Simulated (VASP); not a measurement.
# SnPb3O4 (I4mm) in VASP: single point with PBE

Aim: the single point of SnPb3O4 with PBE.

Everything below comes from runs of VASP 6.6.1. Logs are shortened: lines on timing, memory, paths and dates and some standing lists are left out, and cuts for length are marked.

### 1 The cell of the first run

Symmetry: I4mm, No. 107, tetragonal system. The conventional cell has a = 5.661 Å, b = 5.661 Å, c = 10.839 Å, α = 90.00°, β = 90.00°, γ = 90.00°. Sn (site symmetry 4mm) has 4 O at 2.23 Å within 2.9 Å. Pb (site symmetry 2mm) has 4 O at 2.36 Å within 3.1 Å. Within 3.1 Å of Pb (site symmetry 4mm) lie 4 O at 2.37 Å. O (site symmetry m) has 1 Sn at 2.23 Å and 3 Pb at 2.36 to 2.37 Å and 4 O at 2.77 to 2.89 Å within 2.9 Å.

### 2 Single point, PBE

INCAR

```
SYSTEM = SnPb3O4
PREC = Accurate
ENCUT = 520
EDIFF = 1E-7
ISMEAR = 0
SIGMA = 0.02
LREAL = .FALSE.
LASPH = .TRUE.
NELM = 100
ALGO = Normal
ISIF = 2
LWAVE = .FALSE.
LCHARG = .FALSE.
GGA = PE
NBANDS = 50
```

KPOINTS

```
Automatic mesh
0
G
  8 8 8
  0 0 0
```

POSCAR

```
SnPb3O4
1.0
   -2.8305158839      2.8305158839      5.4196776375
    2.8305158839     -2.8305158839      5.4196776375
    2.8305158839      2.8305158839     -5.4196776375
Sn Pb O
1 3 4
Direct
    0.8505703064      0.8505703064      0.0000000000
    0.6381622794      0.1381622794      0.5000000000
    0.1381622794      0.6381622794      0.5000000000
    0.3627137093      0.3627137093      0.0000000000
    0.9971774937      0.9971774937      0.4891592746
    0.5080182191      0.5080182191      0.5108407254
    0.9971774937      0.5080182191      0.0000000000
    0.5080182191      0.9971774937      0.0000000000
```

Potentials or basis: VASP PAW PBE potentials, release 64 (Sn_d, Pb_d, O).

Launch:

```sh
$ cat potpaw_PBE.64/Sn_d/POTCAR potpaw_PBE.64/Pb_d/POTCAR potpaw_PBE.64/O/POTCAR > POTCAR
$ mpirun -np 1 vasp_std > vasp.out
```

OUTCAR:

```text
SYSTEM = SnPb3O4
   PREC = Accurate
   ENCUT = 520
   EDIFF = 1E-7
   ISMEAR = 0
   LREAL = .FALSE.
   LASPH = .TRUE.
   NELM = 100
   ISIF = 2
   GGA = PE

 ion  position               nearest neighbor table
   1  0.851  0.851  0.000-   6 2.23   5 2.23   7 2.23   8 2.23   2 3.65   3 3.65   2 3.65   3 3.65

   2  0.638  0.138  0.500-   6 2.36   7 2.36   8 2.36   5 2.36   1 3.65   1 3.65   4 3.73   4 3.73
                             3 4.00   3 4.00   3 4.00   3 4.00   4 4.11   4 4.11
   3  0.138  0.638  0.500-   6 2.36   8 2.36   7 2.36   5 2.36   1 3.65   1 3.65   4 3.73   4 3.73
                             2 4.00   2 4.00   2 4.00   2 4.00   4 4.11   4 4.11
   4  0.363  0.363  0.000-   6 2.37   7 2.37   8 2.37   5 2.37   3 3.73   2 3.73   3 3.73   2 3.73
                             3 4.11   2 4.11   3 4.11   2 4.11
   5  0.997  0.997  0.489-   1 2.23   2 2.36   3 2.36   4 2.37
   6  0.508  0.508  0.511-   1 2.23   2 2.36   3 2.36   4 2.37
   7  0.997  0.508  0.000-   1 2.23   3 2.36   2 2.36   4 2.37
   8  0.508  0.997  0.000-   1 2.23   2 2.36   3 2.36   4 2.37

  LATTYP: Found a body centered tetragonal cell.
 ALAT       =     5.6610317678
 C/A-ratio  =     1.9147313987

  Lattice vectors:

 A1 = (  -2.8305158839,   2.8305158839,   5.4196776375)
 A2 = (   2.8305158839,  -2.8305158839,   5.4196776375)
 A3 = (   2.8305158839,   2.8305158839,  -5.4196776375)

Analysis of symmetry for initial positions (statically):
=====================================================================
 Subroutine PRICEL returns:
 Original cell was already a primitive cell.

 Routine SETGRP: Setting up the symmetry group for a
 body centered tetragonal supercell.

 Subroutine GETGRP returns: Found  8 space group operations
 (whereof  8 operations were pure point group operations)
 out of a pool of 16 trial point group operations.

The static configuration has the point symmetry C_4v.

Analysis of symmetry for dynamics (positions and initial velocities):
=====================================================================
 Subroutine PRICEL returns:
 Original cell was already a primitive cell.

 Routine SETGRP: Setting up the symmetry group for a
 body centered tetragonal supercell.

 Subroutine GETGRP returns: Found  8 space group operations
 (whereof  8 operations were pure point group operations)
 out of a pool of 16 trial point group operations.

The dynamic configuration has the point symmetry C_4v.

 Subroutine INISYM returns: Found  8 space group operations
 (whereof  8 operations are pure point group operations),
 and found     1 'primitive' translations

----------------------------------------------------------------------------------------

                                     Primitive cell

  volume of cell :     173.6859

  direct lattice vectors                    reciprocal lattice vectors
    -2.830515884  2.830515884  5.419677638     0.000000000  0.176646244  0.092256410
     2.830515884 -2.830515884  5.419677638     0.176646244  0.000000000  0.092256410
     2.830515884  2.830515884 -5.419677638     0.176646244  0.176646244  0.000000000

  length of vectors
     6.737695899  6.737695899  6.737695899     0.199286579  0.199286579  0.249815514

  position of ions in fractional coordinates (direct lattice)
     0.850570306  0.850570306  0.000000000
     0.638162279  0.138162279  0.500000000
     0.138162279  0.638162279  0.500000000
     0.362713709  0.362713709  0.000000000
     0.997177494  0.997177494  0.489159275
     0.508018219  0.508018219  0.510840725
     0.997177494  0.508018219  0.000000000
     0.508018219  0.997177494  0.000000000

  ion indices of the primitive-cell ions
   primitive index   ion index
                 1           1
                 2           2
                 3           3
                 4           4
                 5           5
                 6           6
                 7           7
                 8           8

----------------------------------------------------------------------------------------

 KPOINTS: Automatic mesh

Automatic generation of k-mesh.
 Grid dimensions read from file:
 generate k-points for:    8    8    8

 Generating k-lattice:

  Cartesian coordinates                     Fractional coordinates (reciprocal lattice)
     0.000000000  0.022080781  0.011532051     0.125000000  0.000000000  0.000000000
     0.022080781  0.000000000  0.011532051     0.000000000  0.125000000  0.000000000
     0.022080781  0.022080781  0.000000000     0.000000000  0.000000000  0.125000000

  Length of vectors
     0.024910822  0.024910822  0.031226939

  Shift w.r.t. Gamma in fractional coordinates (k-lattice)
     0.000000000  0.000000000  0.000000000

 Subroutine IBZKPT returns following result:
 ===========================================

 Found     59 irreducible k-points:

 Following reciprocal coordinates:
            Coordinates               Weight
  0.000000  0.000000  0.000000      1.000000
  0.125000  0.000000  0.000000      8.000000
  0.250000  0.000000  0.000000      8.000000
  0.375000  0.000000 -0.000000      8.000000
  0.500000  0.000000  0.000000      4.000000
  0.125000  0.125000  0.000000      8.000000
[... 16 lines left out ...]
  0.250000  0.125000  0.125000     16.000000
  0.375000  0.125000  0.125000      8.000000
 [... further k-points ...]
   k-points           NKPTS =     59   k-points in BZ     NKDIM =     59   number of bands    NBANDS=     50
   number of dos      NEDOS =    301   number of ions     NIONS =      8
   total plane-waves  NPLWV = 125000
   dimension x,y,z NGX =    50 NGY =   50 NGZ =   50
   dimension x,y,z NGXF=   100 NGYF=  100 NGZF=  100
   ions per type =               1   3   4
   NGX,Y,Z   is equivalent  to a cutoff of  12.34, 12.34, 12.34 a.u.
   NGXF,Y,Z  is equivalent  to a cutoff of  24.67, 24.67, 24.67 a.u.
 SYSTEM =  SnPb3O4
   PREC   = accura    normal or accurate (medium, high low for compatibility)
   ISTART =      0    job   : 0-new  1-cont  2-samecut
   ICHARG =      2    charge: 1-file 2-atom 10-const
   ISPIN  =      1    spin polarized calculation?
   LNONCOLLINEAR =      F non collinear calculations
   LSORBIT =      F    spin-orbit coupling
   LASPH  =      T    aspherical Exc in radial PAW
   ENCUT  =  520.0 eV  38.22 Ry    6.18 a.u.  12.53 12.53 12.53*2*pi/ulx,y,z
   NELM   =    100;   NELMIN=  2; NELMDL= -5     # of ELM steps
   EDIFF  = 0.1E-06   stopping-criterion for ELM
   LREAL  =      F    real-space projection
   EDIFFG = 0.1E-05   stopping-criterion for IOM
   NSW    =      0    number of steps for IOM
   IBRION =     -1    ionic relax: 0-MD 1-quasi-New 2-CG
   NFREE  =      0    steps in history (QN), initial steepest desc. (CG)
   ISIF   =      2    stress and relaxation
   ISYM   =      2    0-nonsym 1-usesym 2-fastsym
   POTIM  = 0.5000    time-step for ionic-motion
   TEBEG  =    0.0;   TEEND  =   0.0 temperature during run
   PSTRESS=    0.0 pullay stress
   NELECT =      80.0000    total number of electrons
   NUPDOWN=      -1.0000    fix difference up-down
   EMIN   =  10.00;   EMAX   =-10.00  energy-range for DOS
   EFERMI =   0.00;   METHOD = LEGACY
   ISMEAR =     0;   SIGMA  =   0.02  broadening in eV -4-tet -1-fermi 0-gaus
   EFERMI_NEDOS =   21; number of points for ismear=-14 and -15
   IALGO  =     38    algorithm
   IMIX   =      4    mixing-type and parameters
     AMIX     =   0.40;   BMIX     =  1.00
     AMIX_MAG =   1.60;   BMIX_MAG =  1.00
  volume/ion in A,a.u.               =      21.71       146.51
  Fermi-wavevector in a.u.,A,eV,Ry     =   1.264299  2.389180 21.748275  1.598453
  Thomas-Fermi vector in A             =   2.397612
   LORBIT       =      0    0 simple, 1 ext, 2 COOP (PROOUT), +10 PAW based schemes
   GGA     = PE    functional components
   LHFCALC =     F    Hartree Fock is set to
   AEXX    =    0.0000 exact exchange contribution
   IVDW    =     0    specifies the selected vdW correction
   LEPSILON=     F    determine dielectric tensor
   LRPA    =     F    only Hartree local field effects (RPA)
 non-spin polarized calculation
 Gauss-broadening in eV      SIGMA  =   0.02
  energy-cutoff  :      520.00
  volume of cell :      173.69
 maximum number of plane-waves:      4720
   NGX = 25   NGY = 25   NGZ = 25

 number of electron      79.9999992 magnetization

 Free energy of the ion-electron system (eV)
  ---------------------------------------------------
  ext. energy  EPLUGINS =         0.00000000
  ---------------------------------------------------
  free energy    TOTEN  =       -43.71227894 eV

  energy without entropy =      -43.71227894  energy(sigma->0) =      -43.71227894

 E-fermi :   4.6149     XC(G=0):  -9.2616

 val. band max:        4.5001661731   @ k =   0.0000   0.0000   0.0000
 cond. band min:       5.8308774002   @ k =   0.5000   0.5000   0.5000
 fundamental gap:      1.3307112271
 Fermi energy:         4.6149354019

 k-point     1 :       0.0000    0.0000    0.0000
  band No.  band energies     occupation
      1     -16.1604      2.00000
      2     -16.0994      2.00000
      3     -16.0994      2.00000
      4     -16.0090      2.00000
      5     -15.9895      2.00000
      6     -13.9837      2.00000
[... 42 lines left out ...]
     49      10.0379      0.00000
     50      10.0429      0.00000

 k-point     2 :       0.1250    0.0000    0.0000
  band No.  band energies     occupation
      1     -16.1609      2.00000
      2     -16.1003      2.00000
      3     -16.0990      2.00000
      4     -16.0090      2.00000
      5     -15.9893      2.00000
      6     -13.9657      2.00000
[... 42 lines left out ...]
     49       9.9352      0.00000
     50      10.3387      0.00000

 k-point     3 :       0.2500    0.0000    0.0000
  band No.  band energies     occupation
      1     -16.1620      2.00000
      2     -16.1023      2.00000
      3     -16.0982      2.00000
      4     -16.0089      2.00000
      5     -15.9888      2.00000
      6     -13.9187      2.00000
[... 1102 lines left out ...]
     49      10.4392      0.00000
     50      10.7590      0.00000

 k-point    24 :       0.3750    0.1250    0.1250
  band No.  band energies     occupation
      1     -16.1672      2.00000
      2     -16.1032      2.00000
      3     -16.0992      2.00000
      4     -16.0085      2.00000
      5     -15.9878      2.00000
      6     -13.7984      2.00000
[... 42 lines left out ...]
     49      10.5580      0.00000
     50      10.7004      0.00000

 [... further k-points ...]

------------------------ aborting loop because EDIFF is reached ----------------------------------------

  FORCE on cell =-STRESS in cart. coord.  units (eV):
  Direction    XX          YY          ZZ          XY          YZ          ZX
  --------------------------------------------------------------------------------------
  -------------------------------------------------------------------------------------
  Total        0.0980602      0.0980602      0.1267322      0.0000000      0.0000000      0.0000000
  in kB        0.9045624      0.9045624      1.1690493      0.0000000      0.0000000      0.0000000
  external PRESSURE =       0.9927247 kB  Pullay stress =       0.0000000 kB

 VOLUME and BASIS-vectors are now :
 -----------------------------------------------------------------------------
  energy-cutoff  :      520.00
  volume of cell :      173.69
      direct lattice vectors                 reciprocal lattice vectors
    -2.830515884  2.830515884  5.419677638     0.000000000  0.176646244  0.092256410
     2.830515884 -2.830515884  5.419677638     0.176646244  0.000000000  0.092256410
     2.830515884  2.830515884 -5.419677638     0.176646244  0.176646244  0.000000000

 POSITION                                       TOTAL-FORCE (eV/Angst)
 -----------------------------------------------------------------------------------
      0.00000      0.00000      9.21963         0.000000      0.000000      0.068134
      0.00000      2.83052      1.49759        -0.000000      0.000000     -0.040773
      2.83052      0.00000      1.49759        -0.000000      0.000000     -0.040773
      0.00000      0.00000      3.93158        -0.000000      0.000000      0.035931
      1.38457      1.38457      8.15768         0.003688      0.003688     -0.005630
      1.44594      1.44594      2.73800        -0.003688     -0.003688     -0.005630
     -1.38457      1.38457      8.15768        -0.003688      0.003688     -0.005630
      1.38457     -1.38457      8.15768         0.003688     -0.003688     -0.005630
 -----------------------------------------------------------------------------------
    total drift:                                0.000002      0.000002      0.001221

  FREE ENERGIE OF THE ION-ELECTRON SYSTEM (eV)
  ---------------------------------------------------
  free  energy   TOTEN  =       -43.7122789370 eV

  energy  without entropy=      -43.7122789370  energy(sigma->0) =      -43.71227894
```

Wall time 7.4 min (1 thread of Intel Xeon Platinum 8559C (Emerald Rapids), shared host); peak memory 0.63 GiB.

What came out:

| Quantity | Value |
| --- | --- |
| Free energy | -43.7123 eV |
| Pressure | 0.1 GPa |
| Largest force | 0.068 eV/Å |
| Band gap on the k mesh | 1.33 eV (least direct gap 1.79 eV) |

Forces in eV/Å, atoms in the order of the input:
```
Sn   0.000  0.000  0.068
Pb   0.000  0.000 -0.041
Pb   0.000  0.000 -0.041
Pb   0.000  0.000  0.036
O    0.004  0.004 -0.006
O   -0.004 -0.004 -0.006
O   -0.004  0.004 -0.006
O    0.004 -0.004 -0.006
```

Caveat: spin-orbit coupling is left out, which moves the levels of the heavy elements. A k mesh can miss the band edges.
